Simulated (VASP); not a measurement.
# ZrH: single point with PBEsol

Crystal: ZrH.

```
CELL_PARAMETERS angstrom
3.24279 0.00000 0.00000
0.00000 3.24279 0.00000
0.00000 0.00000 4.94800
ATOMIC_POSITIONS crystal
Zr 0.00000 0.50000 0.00000
Zr 0.50000 0.00000 0.50000
H 0.00000 0.00000 0.75000
H 0.00000 0.00000 0.25000
```

* Program: VASP 6.6.1
* Task: single point
* Functional: PBEsol
* Potentials or basis: VASP PAW PBE potentials, release 64 (Zr_sv, H)
* Cutoff: 520 eV
* k mesh: 9 × 9 × 6
* Occupations: fermi-dirac, width 0.02 eV
* Spin: no spin polarisation
* Dipole correction: no
* k mesh for the DOS: 14 × 14 × 9
* Occupations for the DOS: tetrahedron
* Further INCAR settings: ALGO = Normal; EDIFF = 1e-06; NBANDS = 21

```
Valence electrons inside the program's atomic spheres : Zr 9.77; H 0.60
```

Levels at points of the mesh, in eV from the Fermi level:
```
           k point  band 9  band 10  band 11  band 12  band 13  band 14  band 15  band 16  band 17  band 18
(0.00, 0.00, 0.00)   -8.52    -3.48    -3.05    -2.92     0.01     0.64     0.64     2.27     3.31     4.51
(0.50, 0.00, 0.00)   -6.42    -5.42    -1.98    -0.76    -0.61    -0.28     1.63     1.88     2.22     2.94
(0.50, 0.50, 0.00)   -6.69    -3.91    -2.95    -2.95    -1.90     2.81     3.97     4.33     4.33     4.59
```

Run time: 74 s on 1 thread of Intel Xeon 8481C, on a shared host, peak memory 0.28 GiB.
